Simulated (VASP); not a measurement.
# Te2Pt in VASP: further runs

The runs below take Te2Pt through single point, with PBE+D3(BJ), revPBE+D3(BJ).

Program: VASP 6.6.1. These are calculated values, not measurements. Logs are shortened: lines on timing, memory, paths and dates and some standing lists are left out, and cuts for length are marked.

## (1) The cell of the first run

The cell holds a slab with vacuum, 3 atoms: a = 3.974 Å, b = 3.974 Å, c = 32.000 Å, α = 90.00°, β = 90.00°, γ = 120.00°.

## (2) Single point, PBE+D3(BJ)

INCAR

```
  PREC = Accurate
  ENCUT = 400
  EDIFF = 1E-6
  ISMEAR = 0
  SIGMA = 0.02
  LREAL = False
  LASPH = True
  NELM = 120
  ALGO = Normal
  ISIF = 2
  LWAVE = False
  LCHARG = False
  LDIPOL = True
  IDIPOL = 3
  DIPOL = 0.5 0.5 0.500
  GGA = PE
  IVDW = 12
  NBANDS = 18
  GGA_COMPAT = False
  NELMDL = -8
```

KPOINTS

```
Automatic mesh
0
Gamma
  9 9 1
```

POSCAR

```
Te2Pt
1.0
    3.9737191015      0.0000000000      0.0000000000
   -1.9868595508      3.4413416894      0.0000000000
    0.0000000000      0.0000000000     32.0000000000
Pt Te
1 2
Direct
    0.0000000000      0.0000000000      0.5000000000
    0.3333333333      0.6666666667      0.5440039877
    0.6666666667      0.3333333333      0.4559960123
```

Potentials or basis: VASP PAW PBE potentials, release 64 (Pt, Te).

Run with:

```bash
cat potpaw_PBE.64/Pt/POTCAR potpaw_PBE.64/Te/POTCAR > POTCAR
mpirun -np 1 vasp_std > vasp.out
```

OUTCAR:

```text
PREC = Accurate
   ENCUT = 400
   EDIFF = 1E-6
   ISMEAR = 0
   LREAL = False
   LASPH = True
   NELM = 120
   ISIF = 2
   GGA = PE
   IVDW = 12
   NELMDL = -8
 IVDW          = 12

 ion  position               nearest neighbor table
   1  0.000  0.000  0.500-   2 2.69   3 2.69   3 2.69   2 2.69   3 2.69   2 2.69
   2  0.333  0.667  0.544-   1 2.69   1 2.69   1 2.69   3 3.63   3 3.63   3 3.63
   3  0.667  0.333  0.456-   1 2.69   1 2.69   1 2.69   2 3.63   2 3.63   2 3.63

  LATTYP: Found a hexagonal cell.
 ALAT       =     3.9737191015
 C/A-ratio  =     8.0529094238

  Lattice vectors:

 A1 = (   3.9737191015,   0.0000000000,   0.0000000000)
 A2 = (  -1.9868595508,   3.4413416894,   0.0000000000)
 A3 = (   0.0000000000,   0.0000000000,  32.0000000000)

Analysis of symmetry for initial positions (statically):
=====================================================================
 Subroutine PRICEL returns:
 Original cell was already a primitive cell.

 Routine SETGRP: Setting up the symmetry group for a
 hexagonal supercell.

 Subroutine GETGRP returns: Found 12 space group operations
 (whereof 12 operations were pure point group operations)
 out of a pool of 24 trial point group operations.

The static configuration has the point symmetry D_3d.

Analysis of symmetry for dynamics (positions and initial velocities):
=====================================================================
 Subroutine PRICEL returns:
 Original cell was already a primitive cell.

 Routine SETGRP: Setting up the symmetry group for a
 hexagonal supercell.

 Subroutine GETGRP returns: Found 12 space group operations
 (whereof 12 operations were pure point group operations)
 out of a pool of 24 trial point group operations.

The dynamic configuration has the point symmetry D_3d.

 Subroutine INISYM returns: Found 12 space group operations
 (whereof 12 operations are pure point group operations),
 and found     1 'primitive' translations

----------------------------------------------------------------------------------------

                                     Primitive cell

  volume of cell :     437.5976

  direct lattice vectors                    reciprocal lattice vectors
     3.973719101  0.000000000  0.000000000     0.251653419  0.145292169  0.000000000
    -1.986859551  3.441341689  0.000000000     0.000000000  0.290584339  0.000000000
     0.000000000  0.000000000 32.000000000     0.000000000  0.000000000  0.031250000

  length of vectors
     3.973719101  3.973719102 32.000000000     0.290584339  0.290584339  0.031250000

  position of ions in fractional coordinates (direct lattice)
     0.000000000  0.000000000  0.500000000
     0.333333333  0.666666667  0.544003988
     0.666666667  0.333333333  0.455996012

  ion indices of the primitive-cell ions
   primitive index   ion index
                 1           1
                 2           2
                 3           3

----------------------------------------------------------------------------------------

 KPOINTS: Automatic mesh

Automatic generation of k-mesh.
 Grid dimensions read from file:
 generate k-points for:    9    9    1

 Generating k-lattice:

  Cartesian coordinates                     Fractional coordinates (reciprocal lattice)
     0.027961491  0.016143574  0.000000000     0.111111111  0.000000000  0.000000000
     0.000000000  0.032287149  0.000000000     0.000000000  0.111111111  0.000000000
     0.000000000  0.000000000  0.031250000     0.000000000  0.000000000  1.000000000

  Length of vectors
     0.032287149  0.032287149  0.031250000

  Shift w.r.t. Gamma in fractional coordinates (k-lattice)
     0.000000000  0.000000000  0.000000000

 Subroutine IBZKPT returns following result:
 ===========================================

 Found     12 irreducible k-points:

 Following reciprocal coordinates:
            Coordinates               Weight
  0.000000  0.000000  0.000000      1.000000
  0.111111  0.000000  0.000000      6.000000
  0.222222  0.000000  0.000000      6.000000
  0.333333  0.000000  0.000000      6.000000
  0.444444  0.000000  0.000000      6.000000
  0.111111  0.111111  0.000000      6.000000
  0.222222  0.111111  0.000000     12.000000
  0.333333  0.111111  0.000000     12.000000
  0.444444  0.111111  0.000000      6.000000
  0.222222  0.222222  0.000000      6.000000
  0.333333  0.222222  0.000000     12.000000
  0.333333  0.333333  0.000000      2.000000
   k-points           NKPTS =     12   k-points in BZ     NKDIM =     12   number of bands    NBANDS=     18
   number of dos      NEDOS =    301   number of ions     NIONS =      3
   total plane-waves  NPLWV = 164640
   dimension x,y,z NGX =    28 NGY =   28 NGZ =  210
   dimension x,y,z NGXF=    56 NGYF=   56 NGZF=  420
   ions per type =               1   2
   NGX,Y,Z   is equivalent  to a cutoff of  11.71, 11.71, 10.91 a.u.
   NGXF,Y,Z  is equivalent  to a cutoff of  23.43, 23.43, 21.82 a.u.
 SYSTEM =  unknown system
   PREC   = accura    normal or accurate (medium, high low for compatibility)
   ISTART =      0    job   : 0-new  1-cont  2-samecut
   ICHARG =      2    charge: 1-file 2-atom 10-const
   ISPIN  =      1    spin polarized calculation?
   LNONCOLLINEAR =      F non collinear calculations
   LSORBIT =      F    spin-orbit coupling
   LASPH  =      T    aspherical Exc in radial PAW
   ENCUT  =  400.0 eV  29.40 Ry    5.42 a.u.   6.48  6.48 52.18*2*pi/ulx,y,z
   NELM   =    120;   NELMIN=  2; NELMDL= -8     # of ELM steps
   EDIFF  = 0.1E-05   stopping-criterion for ELM
   LREAL  =      F    real-space projection
   EDIFFG = 0.1E-04   stopping-criterion for IOM
   NSW    =      0    number of steps for IOM
   IBRION =     -1    ionic relax: 0-MD 1-quasi-New 2-CG
   NFREE  =      0    steps in history (QN), initial steepest desc. (CG)
   ISIF   =      2    stress and relaxation
   ISYM   =      2    0-nonsym 1-usesym 2-fastsym
   POTIM  = 0.5000    time-step for ionic-motion
   TEBEG  =    0.0;   TEEND  =   0.0 temperature during run
   PSTRESS=    0.0 pullay stress
   NELECT =      22.0000    total number of electrons
   NUPDOWN=      -1.0000    fix difference up-down
   EMIN   =  10.00;   EMAX   =-10.00  energy-range for DOS
   EFERMI =   0.00;   METHOD = LEGACY
   ISMEAR =     0;   SIGMA  =   0.02  broadening in eV -4-tet -1-fermi 0-gaus
   EFERMI_NEDOS =   21; number of points for ismear=-14 and -15
   IALGO  =     38    algorithm
   IMIX   =      4    mixing-type and parameters
     AMIX     =   0.40;   BMIX     =  1.00
     AMIX_MAG =   1.60;   BMIX_MAG =  1.00
  volume/ion in A,a.u.               =     145.87       984.35
  Fermi-wavevector in a.u.,A,eV,Ry     =   0.604214  1.141799  4.967140  0.365074
  Thomas-Fermi vector in A             =   1.657484
   LORBIT       =      0    0 simple, 1 ext, 2 COOP (PROOUT), +10 PAW based schemes
   GGA     = PE    functional components
   LHFCALC =     F    Hartree Fock is set to
   AEXX    =    0.0000 exact exchange contribution
   IVDW    =    12    specifies the selected vdW correction
   LEPSILON=     F    determine dielectric tensor
   LRPA    =     F    only Hartree local field effects (RPA)
 non-spin polarized calculation
 Gauss-broadening in eV      SIGMA  =   0.02
  energy-cutoff  :      400.00
  volume of cell :      437.60
 maximum number of plane-waves:      8037
 NGX is ok and might be reduce to    28
   NGX = 13   NGY = 13   NGZ =105

 dipolmoment           0.000000      0.000000      0.000000 electrons x Angstroem

 number of electron      21.9999997 magnetization

 dipolmoment           0.000000      0.000000     -0.000000 electrons x Angstroem

 Free energy of the ion-electron system (eV)
  ---------------------------------------------------
  ext. energy  EPLUGINS =         0.00000000
  ---------------------------------------------------
  free energy    TOTEN  =       -13.47685317 eV

  energy without entropy =      -13.47685317  energy(sigma->0) =      -13.47685317

 E-fermi :  -2.3730     XC(G=0):  -2.2355

 val. band max:       -2.4972251345   @ k =   0.0000   0.0000   0.0000
 cond. band min:      -1.8245345118   @ k =   0.2222   0.2222   0.0000
 fundamental gap:      0.6726906227
 Fermi energy:        -2.3729766160

 k-point     1 :       0.0000    0.0000    0.0000
  band No.  band energies     occupation
      1     -15.4579      2.00000
      2     -13.5025      2.00000
      3      -7.7331      2.00000
      4      -7.6430      2.00000
      5      -7.6430      2.00000
      6      -5.9269      2.00000
[... 10 lines left out ...]
     17       2.1873      0.00000
     18       2.5962      0.00000

 k-point     2 :       0.1111    0.0000    0.0000
  band No.  band energies     occupation
      1     -15.3224      2.00000
      2     -13.4932      2.00000
      3      -7.6860      2.00000
      4      -7.6120      2.00000
      5      -7.5792      2.00000
      6      -6.0478      2.00000
[... 10 lines left out ...]
     17       2.4049      0.00000
     18       2.6755      0.00000

 k-point     3 :       0.2222    0.0000    0.0000
  band No.  band energies     occupation
      1     -14.9394      2.00000
      2     -13.4772      2.00000
      3      -7.7366      2.00000
      4      -7.4294      2.00000
      5      -7.3067      2.00000
      6      -6.5424      2.00000
[... 10 lines left out ...]
     17       2.8430      0.00000
     18       3.0726      0.00000

 k-point     4 :       0.3333    0.0000    0.0000
  band No.  band energies     occupation
      1     -14.3947      2.00000
      2     -13.4837      2.00000
      3      -8.0159      2.00000
      4      -7.3127      2.00000
      5      -7.2741      2.00000
      6      -6.6766      2.00000
[... 123 lines left out ...]
      4      -7.5692      2.00000
      5      -7.0923      2.00000
      6      -6.5123      2.00000
[... 10 lines left out ...]
     17       4.0951      0.00000
     18       4.0992      0.00000

 k-point    11 :       0.3333    0.2222    0.0000
  band No.  band energies     occupation
      1     -13.7089      2.00000
      2     -13.5244      2.00000
      3      -8.3443      2.00000
      4      -7.5326      2.00000
      5      -7.1412      2.00000
      6      -6.3557      2.00000
[... 10 lines left out ...]
     17       4.4558      0.00000
     18       4.7494      0.00000

 k-point    12 :       0.3333    0.3333    0.0000
  band No.  band energies     occupation
      1     -13.5456      2.00000
      2     -13.5456      2.00000
      3      -8.1903      2.00000
      4      -7.5781      2.00000
      5      -7.5781      2.00000
      6      -6.2644      2.00000
[... 10 lines left out ...]
     17       4.6187      0.00000
     18       4.9939      0.00000

------------------------ aborting loop because EDIFF is reached ----------------------------------------

 vacuum level on the upper side and lower side of the slab       (xc-potential included)        -0.095        -0.095

 Edisp (eV)   -1.03657

 E8    (eV) :    -0.5063

  FORCE on cell =-STRESS in cart. coord.  units (eV):
  Direction    XX          YY          ZZ          XY          YZ          ZX
  --------------------------------------------------------------------------------------
  -------------------------------------------------------------------------------------
  Total      -0.10680    -0.10680    -0.07710     0.00000    -0.00000    -0.00000
  in kB      -0.39104    -0.39104    -0.28228     0.00000    -0.00000    -0.00000
  external pressure =       -0.35 kB  Pullay stress =        0.00 kB

 VOLUME and BASIS-vectors are now :
 -----------------------------------------------------------------------------
  energy-cutoff  :      400.00
  volume of cell :      437.60
      direct lattice vectors                 reciprocal lattice vectors
     3.973719101  0.000000000  0.000000000     0.251653419  0.145292169  0.000000000
    -1.986859551  3.441341689  0.000000000     0.000000000  0.290584339  0.000000000
     0.000000000  0.000000000 32.000000000     0.000000000  0.000000000  0.031250000

 POSITION                                       TOTAL-FORCE (eV/Angst)
 -----------------------------------------------------------------------------------
      0.00000      0.00000     16.00000         0.000000      0.000000      0.000000
     -0.00000      2.29423     17.40813         0.000000      0.000000     -0.020107
      1.98686      1.14711     14.59187        -0.000000     -0.000000      0.020107
 -----------------------------------------------------------------------------------
    total drift:                               -0.000000     -0.000000      0.000000

  FREE ENERGIE OF THE ION-ELECTRON SYSTEM (eV)
  ---------------------------------------------------
  free  energy   TOTEN  =       -14.5134272531 eV

  energy  without entropy=      -14.5134272531  energy(sigma->0) =      -14.51342725

 vacuum level on the upper side and lower side of the slab         2.107         2.107
```

Wall time 2.1 min (1 thread of Intel Xeon 8481C, shared host); peak memory 0.45 GiB.

What came out:

- Free energy: -14.5134 eV
- Largest force: 0.020 eV/Å
- Band gap on the k mesh: 0.67 eV (least direct gap 1.15 eV)
- Dispersion energy per atom: -0.346 eV

Forces in eV/Å, atoms in the order of the input:
```
Pt   0.000  0.000  0.000
Te   0.000  0.000 -0.020
Te   0.000  0.000  0.020
```

Caveat: spin-orbit coupling is left out, which moves the levels of the heavy elements.

## (3) Single point, PBE+D3(BJ)

This run uses another cell than the first one.

INCAR

```
PREC = Accurate
ENCUT = 400
EDIFF = 1E-6
ISMEAR = 0
SIGMA = 0.05
LREAL = F
LASPH = T
NELM = 120
ALGO = Normal
ISIF = 2
LWAVE = F
LCHARG = F
LDIPOL = T
IDIPOL = 3
DIPOL = 0.5 0.5 0.255
GGA = PE
IVDW = 12
NBANDS = 18
GGA_COMPAT = F
NELMDL = -8
```

KPOINTS

```
regular mesh
0
Gamma
  9 9 1
```

POSCAR

```
Te2Pt
1.0
    3.9737191184      0.0000000000      0.0000000000
   -1.9868595592      3.4413417041      0.0000000000
    0.0000000000      0.0000000000     23.1325103488
Pt Te
1 2
Direct
    0.0000000000      0.0000000000      0.2554036505
    0.3333333333      0.6666666667      0.3162758846
    0.6666666667      0.3333333333      0.1945314163
```

Potentials or basis: VASP PAW PBE potentials, release 64 (Pt, Te).

Run with:

```bash
cat potpaw_PBE.64/Pt/POTCAR potpaw_PBE.64/Te/POTCAR > POTCAR
mpirun -np 1 vasp_std > vasp.out
```

Wall time 93 s (1 thread of Intel Xeon (Emerald Rapids), shared host); peak memory 0.36 GiB.

It converged, with:

| Item | Value |
| --- | --- |
| Free energy | -14.5142 eV |
| Largest force | 0.020 eV/Å |
| Band gap on the k mesh | 0.67 eV (least direct gap 1.15 eV) |
| Dispersion energy per atom | -0.346 eV |

Forces on the atoms (eV/Å):
```
Pt   0.000  0.000  0.000
Te   0.000  0.000 -0.020
Te   0.000  0.000  0.020
```

Levels at points of the mesh, in eV from the valence-band top:
| k point | band 9 | band 10 | band 11 | band 12 | band 13 | band 14 |
| --- | --- | --- | --- | --- | --- | --- |
| (0.00, 0.00, 0.00) | -0.80 | 0.00 | 0.00 | 2.35 | 2.35 | 3.75 |

Caveat: spin-orbit coupling is left out, which moves the levels of the heavy elements.

(Part 1 of 2 ends here.)
